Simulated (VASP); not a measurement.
# Ti3Al (P-6m2) in VASP: single point with r2SCAN

Aim: the single point of Ti3Al with r2SCAN.

Everything below comes from runs of VASP 6.6.1. Logs are shortened: lines on timing, memory, paths and dates and some standing lists are left out, and cuts for length are marked.

## 1. The cell of the first run

It takes space group P-6m2 (No. 187, hexagonal). The conventional cell has a = 3.084 Å, b = 3.084 Å, c = 8.256 Å, α = 90.00°, β = 90.00°, γ = 120.00°. Ti (site symmetry -6m2) has 12 Ti at 2.72 to 3.08 Å within 3.6 Å. Ti (site symmetry 3m) has 9 Ti at 2.72 to 3.08 Å and 3 Al at 2.73 Å within 3.6 Å. Al (site symmetry -6m2) has 6 Ti at 2.73 Å and 6 Al at 3.08 Å within 3.6 Å.

## 2. Single point, r2SCAN

POSCAR

```
Ti3Al
1.0
    3.0840575604      0.0000000000      0.0000000000
   -1.5420287802      2.6708721941      0.0000000000
    0.0000000000      0.0000000000      8.2562234817
Ti Al
3 1
Direct
    0.6666666667      0.3333333333      0.0000000000
    0.3333333333      0.6666666667      0.7503852021
    0.3333333333      0.6666666667      0.2496147979
    0.6666666667      0.3333333333      0.5000000000
```

INCAR.step1

```
PREC = Accurate
ENCUT = 520
ISMEAR = 0
SIGMA = 0.15
LREAL = F
LASPH = T
NELM = 60
NBANDS = 28
GGA = PE
ALGO = Normal
EDIFF = 1E-4
LWAVE = T
LCHARG = F
```

INCAR.step2

```
PREC = Accurate
ENCUT = 520
EDIFF = 1E-6
ISMEAR = 0
SIGMA = 0.15
LREAL = F
LASPH = T
NELM = 60
ALGO = Normal
ISIF = 2
LWAVE = F
LCHARG = T
METAGGA = R2SCAN
LMIXTAU = T
LELF = T
LVHAR = T
NBANDS = 28
ISTART = 1
```

KPOINTS

```
Automatic mesh
0
Gamma
  24 24 6
```

Potentials or basis: VASP PAW PBE potentials, release 64 (Ti_sv, Al).

The run is started by

```sh
cat potpaw_PBE.64/Ti_sv/POTCAR potpaw_PBE.64/Al/POTCAR > POTCAR
cp INCAR.step1 INCAR
mpirun -np 1 vasp_std > vasp.out
cp INCAR.step2 INCAR
mpirun -np 1 vasp_std > vasp.out
```

OUTCAR:

```text
PREC = Accurate
   ENCUT = 520
   EDIFF = 1E-6
   ISMEAR = 0
   LREAL = F
   LASPH = T
   NELM = 60
   ISIF = 2
   METAGGA = R2SCAN
   ISTART = 1

 ion  position               nearest neighbor table
   1  0.667  0.333  0.000-   2 2.72   3 2.72   2 2.72   3 2.72   2 2.72   3 2.72
   2  0.333  0.667  0.750-   1 2.72   1 2.72   1 2.72   4 2.73   4 2.73   4 2.73
   3  0.333  0.667  0.250-   1 2.72   1 2.72   1 2.72   4 2.73   4 2.73   4 2.73
   4  0.667  0.333  0.500-   2 2.73   3 2.73   2 2.73   3 2.73   2 2.73   3 2.73

  LATTYP: Found a hexagonal cell.
 ALAT       =     3.0840575604
 C/A-ratio  =     2.6770653012

  Lattice vectors:

 A1 = (   3.0840575604,   0.0000000000,   0.0000000000)
 A2 = (  -1.5420287802,   2.6708721941,   0.0000000000)
 A3 = (   0.0000000000,   0.0000000000,   8.2562234817)

Analysis of symmetry for initial positions (statically):
=====================================================================
 Subroutine PRICEL returns:
 Original cell was already a primitive cell.

 Routine SETGRP: Setting up the symmetry group for a
 hexagonal supercell.

 Subroutine GETGRP returns: Found 12 space group operations
 (whereof 12 operations were pure point group operations)
 out of a pool of 24 trial point group operations.

The static configuration has the point symmetry D_3h.

Analysis of symmetry for dynamics (positions and initial velocities):
=====================================================================
 Subroutine PRICEL returns:
 Original cell was already a primitive cell.

 Routine SETGRP: Setting up the symmetry group for a
 hexagonal supercell.

 Subroutine GETGRP returns: Found 12 space group operations
 (whereof 12 operations were pure point group operations)
 out of a pool of 24 trial point group operations.

The dynamic configuration has the point symmetry D_3h.

 Subroutine INISYM returns: Found 12 space group operations
 (whereof 12 operations are pure point group operations),
 and found     1 'primitive' translations

----------------------------------------------------------------------------------------

                                     Primitive cell

  volume of cell :      68.0075

  direct lattice vectors                    reciprocal lattice vectors
     3.084057560  0.000000000  0.000000000     0.324248163  0.187204764  0.000000000
    -1.542028780  2.670872194  0.000000000     0.000000000  0.374409529  0.000000000
     0.000000000  0.000000000  8.256223482     0.000000000  0.000000000  0.121120752

  length of vectors
     3.084057560  3.084057560  8.256223482     0.374409529  0.374409529  0.121120752

  position of ions in fractional coordinates (direct lattice)
     0.666666667  0.333333333  0.000000000
     0.333333333  0.666666667  0.750385202
     0.333333333  0.666666667  0.249614798
     0.666666667  0.333333333  0.500000000

  ion indices of the primitive-cell ions
   primitive index   ion index
                 1           1
                 2           2
                 3           3
                 4           4

----------------------------------------------------------------------------------------

 KPOINTS: Automatic mesh

Automatic generation of k-mesh.
 Grid dimensions read from file:
 generate k-points for:   24   24    6

 Generating k-lattice:

  Cartesian coordinates                     Fractional coordinates (reciprocal lattice)
     0.013510340  0.007800199  0.000000000     0.041666667  0.000000000  0.000000000
     0.000000000  0.015600397  0.000000000     0.000000000  0.041666667  0.000000000
     0.000000000  0.000000000  0.020186792     0.000000000  0.000000000  0.166666667

  Length of vectors
     0.015600397  0.015600397  0.020186792

  Shift w.r.t. Gamma in fractional coordinates (k-lattice)
     0.000000000  0.000000000  0.000000000

 Subroutine IBZKPT returns following result:
 ===========================================

 Found    244 irreducible k-points:

 Following reciprocal coordinates:
            Coordinates               Weight
  0.000000  0.000000  0.000000      1.000000
  0.041667  0.000000  0.000000      6.000000
  0.083333  0.000000  0.000000      6.000000
  0.125000  0.000000  0.000000      6.000000
  0.166667  0.000000  0.000000      6.000000
  0.208333  0.000000  0.000000      6.000000
[... 16 lines left out ...]
  0.416667  0.041667  0.000000     12.000000
  0.458333  0.041667  0.000000     12.000000
 [... further k-points ...]
   k-points           NKPTS =    244   k-points in BZ     NKDIM =    244   number of bands    NBANDS=     28
   number of dos      NEDOS =    301   number of ions     NIONS =      4
   total plane-waves  NPLWV =  36864
   dimension x,y,z NGX =    24 NGY =   24 NGZ =   64
   dimension x,y,z NGXF=    48 NGYF=   48 NGZF=  128
   ions per type =               3   1
   NGX,Y,Z   is equivalent  to a cutoff of  12.94, 12.94, 12.89 a.u.
   NGXF,Y,Z  is equivalent  to a cutoff of  25.87, 25.87, 25.77 a.u.
 SYSTEM =  unknown system
   PREC   = accura    normal or accurate (medium, high low for compatibility)
   ISTART =      1    job   : 0-new  1-cont  2-samecut
   ICHARG =      0    charge: 1-file 2-atom 10-const
   ISPIN  =      1    spin polarized calculation?
   LNONCOLLINEAR =      F non collinear calculations
   LSORBIT =      F    spin-orbit coupling
   LASPH  =      T    aspherical Exc in radial PAW
   ENCUT  =  520.0 eV  38.22 Ry    6.18 a.u.   5.73  5.73 15.35*2*pi/ulx,y,z
   NELM   =     60;   NELMIN=  2; NELMDL=  0     # of ELM steps
   EDIFF  = 0.1E-05   stopping-criterion for ELM
   LREAL  =      F    real-space projection
   EDIFFG = 0.1E-04   stopping-criterion for IOM
   NSW    =      0    number of steps for IOM
   IBRION =     -1    ionic relax: 0-MD 1-quasi-New 2-CG
   NFREE  =      0    steps in history (QN), initial steepest desc. (CG)
   ISIF   =      2    stress and relaxation
   ISYM   =      2    0-nonsym 1-usesym 2-fastsym
   POTIM  = 0.5000    time-step for ionic-motion
   TEBEG  =    0.0;   TEEND  =   0.0 temperature during run
   PSTRESS=    0.0 pullay stress
   NELECT =      39.0000    total number of electrons
   NUPDOWN=      -1.0000    fix difference up-down
   EMIN   =  10.00;   EMAX   =-10.00  energy-range for DOS
   EFERMI =   0.00;   METHOD = LEGACY
   ISMEAR =     0;   SIGMA  =   0.15  broadening in eV -4-tet -1-fermi 0-gaus
   EFERMI_NEDOS =   21; number of points for ismear=-14 and -15
   IALGO  =     38    algorithm
   IMIX   =      4    mixing-type and parameters
     AMIX     =   0.40;   BMIX     =  1.00
     AMIX_MAG =   1.60;   BMIX_MAG =  1.00
  volume/ion in A,a.u.               =      17.00       114.73
  Fermi-wavevector in a.u.,A,eV,Ry     =   1.360120  2.570255 25.169792  1.849928
  Thomas-Fermi vector in A             =   2.486810
   LORBIT       =      0    0 simple, 1 ext, 2 COOP (PROOUT), +10 PAW based schemes
   METAGGA = R2SCAN    functional components
   LHFCALC =     F    Hartree Fock is set to
   AEXX    =    0.0000 exact exchange contribution
   IVDW    =     0    specifies the selected vdW correction
   LEPSILON=     F    determine dielectric tensor
   LRPA    =     F    only Hartree local field effects (RPA)
 non-spin polarized calculation
 Gauss-broadening in eV      SIGMA  =   0.15
  energy-cutoff  :      520.00
  volume of cell :       68.01
 maximum number of plane-waves:      1850
 NGX is ok and might be reduce to    24

 number of electron      38.9999993 magnetization

 Free energy of the ion-electron system (eV)
  ---------------------------------------------------
  ext. energy  EPLUGINS =         0.00000000
  ---------------------------------------------------
  free energy    TOTEN  =       -45.57820949 eV

  energy without entropy =      -45.54079157  energy(sigma->0) =      -45.55950053

 E-fermi :   8.0637     XC(G=0): -12.0711

 val. band max:        8.0618058405   @ k =   0.1250   0.1250   0.1667
 cond. band min:       8.0676376676   @ k =   0.0833   0.0833   0.1667
 fundamental gap:      0.0058318272
 Fermi energy:         8.0637153266

 k-point     1 :       0.0000    0.0000    0.0000
  band No.  band energies     occupation
      1     -51.0707      2.00000
      2     -50.9690      2.00000
      3     -50.8832      2.00000
      4     -26.6370      2.00000
      5     -26.2887      2.00000
      6     -26.0740      2.00000
[... 20 lines left out ...]
     27       9.9381      0.00000
     28      10.8837      0.00000

 k-point     2 :       0.0417    0.0000    0.0000
  band No.  band energies     occupation
      1     -51.0692      2.00000
      2     -50.9683      2.00000
      3     -50.8832      2.00000
      4     -26.6345      2.00000
      5     -26.2922      2.00000
      6     -26.0763      2.00000
[... 20 lines left out ...]
     27      10.0079      0.00000
     28      10.8772      0.00000

 k-point     3 :       0.0833    0.0000    0.0000
  band No.  band energies     occupation
      1     -51.0650      2.00000
      2     -50.9661      2.00000
      3     -50.8832      2.00000
      4     -26.6270      2.00000
      5     -26.3027      2.00000
      6     -26.0830      2.00000
[... 20 lines left out ...]
     27      10.0609      0.00000
     28      10.8594      0.00000

 k-point     4 :       0.1250    0.0000    0.0000
  band No.  band energies     occupation
      1     -51.0582      2.00000
      2     -50.9628      2.00000
      3     -50.8833      2.00000
      4     -26.6153      2.00000
      5     -26.3202      2.00000
      6     -26.0934      2.00000
[... 20 lines left out ...]
     27      10.0892      0.00000
     28      10.8366      0.00000

 k-point     5 :       0.1667    0.0000    0.0000
  band No.  band energies     occupation
      1     -51.0491      2.00000
      2     -50.9584      2.00000
      3     -50.8837      2.00000
      4     -26.6003      2.00000
      5     -26.3443      2.00000
      6     -26.1075      2.00000
[... 20 lines left out ...]
     27      10.1281      0.00000
     28      10.8189      0.00000

 k-point     6 :       0.2083    0.0000    0.0000
  band No.  band energies     occupation
      1     -51.0382      2.00000
      2     -50.9532      2.00000
      3     -50.8845      2.00000
      4     -26.5833      2.00000
      5     -26.3738      2.00000
      6     -26.1391      2.00000
[... 463 lines left out ...]
      5     -26.4881      2.00000
      6     -26.2356      2.00000
[... 20 lines left out ...]
     27      10.8268      0.00000
     28      11.1496      0.00000

 k-point    22 :       0.3750    0.0417    0.0000
  band No.  band energies     occupation
      1     -50.9809      2.00000
      2     -50.9305      2.00000
      3     -50.8967      2.00000
      4     -26.5363      2.00000
      5     -26.5133      2.00000
      6     -26.2591      2.00000
[... 20 lines left out ...]
     27      11.0415      0.00000
     28      11.3296      0.00000

 k-point    23 :       0.4167    0.0417    0.0000
  band No.  band energies     occupation
      1     -50.9716      2.00000
      2     -50.9277      2.00000
      3     -50.9005      2.00000
      4     -26.5374      2.00000
      5     -26.5313      2.00000
      6     -26.2759      2.00000
[... 20 lines left out ...]
     27      11.1784      0.00000
     28      11.5079      0.00000

 k-point    24 :       0.4583    0.0417    0.0000
  band No.  band energies     occupation
      1     -50.9663      2.00000
      2     -50.9262      2.00000
      3     -50.9029      2.00000
      4     -26.5407      2.00000
      5     -26.5389      2.00000
      6     -26.2846      2.00000
[... 20 lines left out ...]
     27      11.2428      0.00000
     28      11.6224      0.00000

 [... further k-points ...]
[... 5 lines left out ...]
  --------------------------------------------------------------------------------------
  -------------------------------------------------------------------------------------
  Total       -2.2263299     -2.2263299      7.2890257      0.0000000      0.0000000      0.0000000
  in kB      -52.4497097    -52.4497097    171.7208560      0.0000000      0.0000000      0.0000000
  external PRESSURE =      22.2738122 kB  Pullay stress =       0.0000000 kB

 VOLUME and BASIS-vectors are now :
 -----------------------------------------------------------------------------
  energy-cutoff  :      520.00
  volume of cell :       68.01
      direct lattice vectors                 reciprocal lattice vectors
     3.084057560  0.000000000  0.000000000     0.324248163  0.187204764  0.000000000
    -1.542028780  2.670872194  0.000000000     0.000000000  0.374409529  0.000000000
     0.000000000  0.000000000  8.256223482     0.000000000  0.000000000  0.121120752

 POSITION                                       TOTAL-FORCE (eV/Angst)
 -----------------------------------------------------------------------------------
      1.54203      0.89029      0.00000         0.000000     -0.000000      0.000000
     -0.00000      1.78058      6.19535        -0.000000      0.000000      0.007048
     -0.00000      1.78058      2.06088         0.000000      0.000000     -0.007048
      1.54203      0.89029      4.12811        -0.000000     -0.000000      0.000000
 -----------------------------------------------------------------------------------
    total drift:                               -0.000004      0.000002      0.000000

  FREE ENERGIE OF THE ION-ELECTRON SYSTEM (eV)
  ---------------------------------------------------
  free  energy   TOTEN  =       -45.5782094863 eV

  energy  without entropy=      -45.5407915692  energy(sigma->0) =      -45.55950053
```

It took 66 min on 1 thread of Intel Xeon 8259CL, shared host; peak memory 0.45 GiB.

Results:

| Item | Value |
| --- | --- |
| Free energy | -45.5782 eV |
| Pressure | 2.2 GPa |
| Largest force | 0.007 eV/Å |
| Band gap on the k mesh | zero (an odd number of electrons rules out a gap without spin polarisation) |

Forces in eV/Å, atoms in the order of the input:
```
Ti   0.000  0.000  0.000
Ti   0.000  0.000  0.007
Ti   0.000  0.000 -0.007
Al   0.000  0.000  0.000
```

Caveat: the stress differs along the axes, from -5 to 17 GPa; the PAW data sets were made with another functional, which shifts forces and pressure a little.
